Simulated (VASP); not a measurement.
DyO, 2 atoms in the cell. The structure is cubic, space group Pm-3m (No. 221). The conventional cell has a = 2.771 Å, b = 2.771 Å, c = 2.771 Å, α = 90.00°, β = 90.00°, γ = 90.00°. Within 3.2 Å of Dy (site symmetry m-3m) lie 8 O at 2.40 Å and 6 Dy at 2.77 Å. Within 3.2 Å of O (site symmetry m-3m) lie 8 Dy at 2.40 Å and 6 O at 2.77 Å. 

| Item | Value |
| --- | --- |
| Program | VASP 6.6.1 |
| Task | single point |
| Functional | LDA |
| Potentials or basis | VASP PAW PBE potentials, release 64 (Dy, O) |
| Cutoff | 600 eV |
| k mesh | 7 × 7 × 7 |
| Occupations | gaussian, width 0.05 eV |
| Spin | collinear spin, ferromagnetic start |
| Starting moments | [4.99, 0.03] μB |
| Hubbard terms | Dy f U = 1.0 eV |
| Dipole correction | no |
| Further INCAR settings | ALGO = Normal; EDIFF = 1e-06; NBANDS = 24 |

Potentials or basis: VASP PAW PBE potentials, release 64 (Dy, O).

Command:

```sh
$ cat potpaw_PBE.64/Dy/POTCAR potpaw_PBE.64/O/POTCAR > POTCAR
$ mpirun -np 1 vasp_std > vasp.out
```

Hardware: 1 thread of Intel Xeon 8481C, on a shared host.

Q: How long does it take, and how much memory?

A: It took 19 s on 1 thread of Intel Xeon 8481C (shared host), peak memory 0.16 GiB. Counts: scf iterations 22, k points 20.
